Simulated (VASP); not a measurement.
# La2N3O (P-3m1) in VASP: single point with PBE

Aim: the single point of La2N3O with PBE.

Everything below comes from runs of VASP 6.6.1. Logs are shortened: lines on timing, memory, paths and dates and some standing lists are left out, and cuts for length are marked.

### 1 The cell of the first run

Symmetry: P-3m1, No. 164, trigonal system. The conventional cell has a = 3.923 Å, b = 3.923 Å, c = 6.495 Å, α = 90.00°, β = 90.00°, γ = 120.00°. La (site symmetry 3m) has 7 N at 2.42 to 2.82 Å and 3 O at 2.76 Å within 3.2 Å. Within 3.2 Å of N (site symmetry 3m) lie 6 N at 2.39 to 2.72 Å and 4 La at 2.42 to 2.45 Å. N (site symmetry -3m) has 6 N at 2.39 Å and 6 La at 2.82 Å and 2 O at 3.25 Å within 3.3 Å. Within 3.6 Å of O (site symmetry -3m) lie 6 La at 2.76 Å and 8 N at 3.25 to 3.37 Å.

The cell was generated, and may not be a known phase.

### 2 Single point, PBE

Contents of INCAR:

```
PREC = Accurate ; ENCUT = 600
EDIFF = 1E-6 ; ISMEAR = 0
SIGMA = 0.2 ; LREAL = False
LASPH = True ; NELM = 200
ALGO = Normal ; ISIF = 2
LWAVE = False ; LCHARG = True
GGA = PE ; LELF = True
LVHAR = True ; NBANDS = 30
GGA_COMPAT = False ; LMAXMIX = 6
```

Contents of KPOINTS:

```
regular mesh
0
Gamma
  4 4 3
```

Contents of POSCAR:

```
La2N3O
1.0
    3.9233938245      0.0000000000      0.0000000000
   -1.9616969123      3.3977587211      0.0000000000
    0.0000000000      0.0000000000      6.4952201739
La N O
2 3 1
Direct
    0.6666666667      0.3333333333      0.7579754947
    0.3333333333      0.6666666667      0.2420245053
    0.6666666667      0.3333333333      0.3846792822
    0.3333333333      0.6666666667      0.6153207178
    0.0000000000      0.0000000000      0.5000000000
    0.0000000000      0.0000000000      0.0000000000
```

Potentials or basis: VASP PAW PBE potentials, release 64 (La, N, O).

On the command line:

```console
> cat potpaw_PBE.64/La/POTCAR potpaw_PBE.64/N/POTCAR potpaw_PBE.64/O/POTCAR > POTCAR
> mpirun -np 1 vasp_std > vasp.out
```

OUTCAR:

```text
PREC = Accurate
   ENCUT = 600
   EDIFF = 1E-6
   ISMEAR = 0
   LREAL = False
   LASPH = True
   NELM = 200
   ISIF = 2
   GGA = PE

 ion  position               nearest neighbor table
   1  0.667  0.333  0.758-   3 2.42   4 2.45   4 2.45   4 2.45   6 2.76   6 2.76   6 2.76
   2  0.333  0.667  0.242-   4 2.42   3 2.45   3 2.45   3 2.45   6 2.76   6 2.76   6 2.76
   3  0.667  0.333  0.385-   1 2.42   2 2.45   2 2.45   2 2.45
   4  0.333  0.667  0.615-   2 2.42   1 2.45   1 2.45   1 2.45
   5  0.000  0.000  0.500-
   6  0.000  0.000  0.000-   1 2.76   2 2.76   1 2.76   2 2.76   1 2.76   2 2.76

  LATTYP: Found a hexagonal cell.
 ALAT       =     3.9233938245
 C/A-ratio  =     1.6555106279

  Lattice vectors:

 A1 = (   3.9233938245,   0.0000000000,   0.0000000000)
 A2 = (  -1.9616969123,   3.3977587211,   0.0000000000)
 A3 = (   0.0000000000,   0.0000000000,   6.4952201739)

Analysis of symmetry for initial positions (statically):
=====================================================================
 Subroutine PRICEL returns:
 Original cell was already a primitive cell.

 Routine SETGRP: Setting up the symmetry group for a
 hexagonal supercell.

 Subroutine GETGRP returns: Found 12 space group operations
 (whereof 12 operations were pure point group operations)
 out of a pool of 24 trial point group operations.

The static configuration has the point symmetry D_3d.

Analysis of symmetry for dynamics (positions and initial velocities):
=====================================================================
 Subroutine PRICEL returns:
 Original cell was already a primitive cell.

 Routine SETGRP: Setting up the symmetry group for a
 hexagonal supercell.

 Subroutine GETGRP returns: Found 12 space group operations
 (whereof 12 operations were pure point group operations)
 out of a pool of 24 trial point group operations.

The dynamic configuration has the point symmetry D_3d.

 Subroutine INISYM returns: Found 12 space group operations
 (whereof 12 operations are pure point group operations),
 and found     1 'primitive' translations

----------------------------------------------------------------------------------------

                                     Primitive cell

  volume of cell :      86.5861

[... 79 lines left out ...]
   NELM   =    200;   NELMIN=  2; NELMDL= -5     # of ELM steps
   EDIFF  = 0.1E-05   stopping-criterion for ELM
   LREAL  =      F    real-space projection
   EDIFFG = 0.1E-04   stopping-criterion for IOM
   NSW    =      0    number of steps for IOM
   IBRION =     -1    ionic relax: 0-MD 1-quasi-New 2-CG
   NFREE  =      0    steps in history (QN), initial steepest desc. (CG)
   ISIF   =      2    stress and relaxation
   ISYM   =      2    0-nonsym 1-usesym 2-fastsym
   POTIM  = 0.5000    time-step for ionic-motion
   TEBEG  =    0.0;   TEEND  =   0.0 temperature during run
   PSTRESS=    0.0 pullay stress
   NELECT =      43.0000    total number of electrons
   NUPDOWN=      -1.0000    fix difference up-down
   EMIN   =  10.00;   EMAX   =-10.00  energy-range for DOS
   EFERMI =   0.00;   METHOD = LEGACY
   ISMEAR =     0;   SIGMA  =   0.20  broadening in eV -4-tet -1-fermi 0-gaus
   EFERMI_NEDOS =   21; number of points for ismear=-14 and -15
   IALGO  =     38    algorithm
   IMIX   =      4    mixing-type and parameters
     AMIX     =   0.40;   BMIX     =  1.00
     AMIX_MAG =   1.60;   BMIX_MAG =  1.00
  volume/ion in A,a.u.               =      14.43        97.39
  Fermi-wavevector in a.u.,A,eV,Ry     =   1.296427  2.449893 22.867639  1.680724
  Thomas-Fermi vector in A             =   2.427884
   LORBIT       =      0    0 simple, 1 ext, 2 COOP (PROOUT), +10 PAW based schemes
   GGA     = PE    functional components
   LHFCALC =     F    Hartree Fock is set to
   AEXX    =    0.0000 exact exchange contribution
   IVDW    =     0    specifies the selected vdW correction
   LEPSILON=     F    determine dielectric tensor
   LRPA    =     F    only Hartree local field effects (RPA)
 non-spin polarized calculation
 Gauss-broadening in eV      SIGMA  =   0.20
  energy-cutoff  :      600.00
  volume of cell :       86.59
 maximum number of plane-waves:      2900
 NGX is ok and might be reduce to    32

 number of electron      42.9999998 magnetization

 Free energy of the ion-electron system (eV)
  ---------------------------------------------------
  ext. energy  EPLUGINS =         0.00000000
  ---------------------------------------------------
  free energy    TOTEN  =       -42.70075197 eV

  energy without entropy =      -42.67091721  energy(sigma->0) =      -42.68583459

 E-fermi :   7.3813     XC(G=0): -11.0323

 val. band max:        7.3534972861   @ k =   0.0000   0.0000   0.0000
 cond. band min:       7.4625132767   @ k =   0.0000   0.2500   0.3333
 fundamental gap:      0.1090159906
 Fermi energy:         7.3812845254

 k-point     1 :       0.0000    0.0000    0.0000
  band No.  band energies     occupation
      1     -23.4701      2.00000
      2     -23.3021      2.00000
      3     -10.0438      2.00000
      4      -8.5336      2.00000
      5      -6.9491      2.00000
      6      -6.9491      2.00000
[... 286 lines left out ...]
     29      11.6508      0.00000
     30      11.7428      0.00000

------------------------ aborting loop because EDIFF is reached ----------------------------------------

  FORCE on cell =-STRESS in cart. coord.  units (eV):
  Direction    XX          YY          ZZ          XY          YZ          ZX
  --------------------------------------------------------------------------------------
  -------------------------------------------------------------------------------------
  Total       -0.2155163     -0.2155163     -0.4505710      0.0000000     -0.0000000      0.0000000
  in kB       -3.9878820     -3.9878820     -8.3373021      0.0000000     -0.0000000      0.0000000
  external PRESSURE =      -5.4376887 kB  Pullay stress =       0.0000000 kB

 VOLUME and BASIS-vectors are now :
 -----------------------------------------------------------------------------
  energy-cutoff  :      600.00
  volume of cell :       86.59
      direct lattice vectors                 reciprocal lattice vectors
     3.923393825  0.000000000  0.000000000     0.254881372  0.147155829  0.000000000
    -1.961696912  3.397758721  0.000000000     0.000000000  0.294311657  0.000000000
     0.000000000  0.000000000  6.495220174     0.000000000  0.000000000  0.153959369

 POSITION                                       TOTAL-FORCE (eV/Angst)
 -----------------------------------------------------------------------------------
      1.96170      1.13259      4.92322        -0.000000      0.000000     -0.050429
     -0.00000      2.26517      1.57200         0.000000      0.000000      0.050429
      1.96170      1.13259      2.49858         0.000000     -0.000000      0.050651
     -0.00000      2.26517      3.99664        -0.000000      0.000000     -0.050651
      0.00000      0.00000      3.24761         0.000000      0.000000      0.000000
      0.00000      0.00000      0.00000         0.000000      0.000000      0.000000
 -----------------------------------------------------------------------------------
    total drift:                               -0.000000      0.000000      0.000000

  FREE ENERGIE OF THE ION-ELECTRON SYSTEM (eV)
  ---------------------------------------------------
  free  energy   TOTEN  =       -42.7007519724 eV

  energy  without entropy=      -42.6709172114  energy(sigma->0) =      -42.68583459
```

stdout:

```text
POSCAR found type information on POSCAR LaN O
 POSCAR found :  3 types and       6 ions
 scaLAPACK will be used
 LDA part: xc-table for (Slater+PW92), standard interpolation
 POSCAR, INCAR and KPOINTS ok, starting setup
 FFT: planning ... GRIDC
 FFT: planning ... GRID_SOFT
 FFT: planning ... GRID
 WAVECAR not read
 entering main loop
```

It took 50 s on 1 thread of Intel Xeon 8481C, shared host; peak memory 0.24 GiB.

Results:

```yaml
Free_energy: -42.7008 eV
Pressure: -0.5 GPa
Largest_force: 0.051 eV/Å
Band_gap_on_the_k_mesh: zero (an odd number of electrons rules out a gap without spin polarisation)
```

Forces on the atoms (eV/Å):
```
La   0.000  0.000 -0.050
La   0.000  0.000  0.050
N    0.000  0.000  0.051
N    0.000  0.000 -0.051
N    0.000  0.000  0.000
O    0.000  0.000  0.000
```

Levels at points of the mesh, in eV from the Fermi level:
```tsv
k point	band 20	band 21	band 22	band 23	band 24	band 25
(0.00, 0.00, 0.00)	-2.19	-1.00	-0.03	1.22	1.22	3.48
(0.50, 0.00, 0.00)	-0.48	-0.30	-0.22	0.89	1.21	2.61
```

Caveat: the k points lie up to 0.46 Å⁻¹ apart, too coarse for converged energies and pressures of a metal; spin-orbit coupling is left out, which moves the levels of the heavy elements; an odd number of electrons without spin polarisation forces a metal; a magnetic or distorted state may lie lower.

The gap in the log of VASP goes by the Fermi energy; the results here count the filled bands.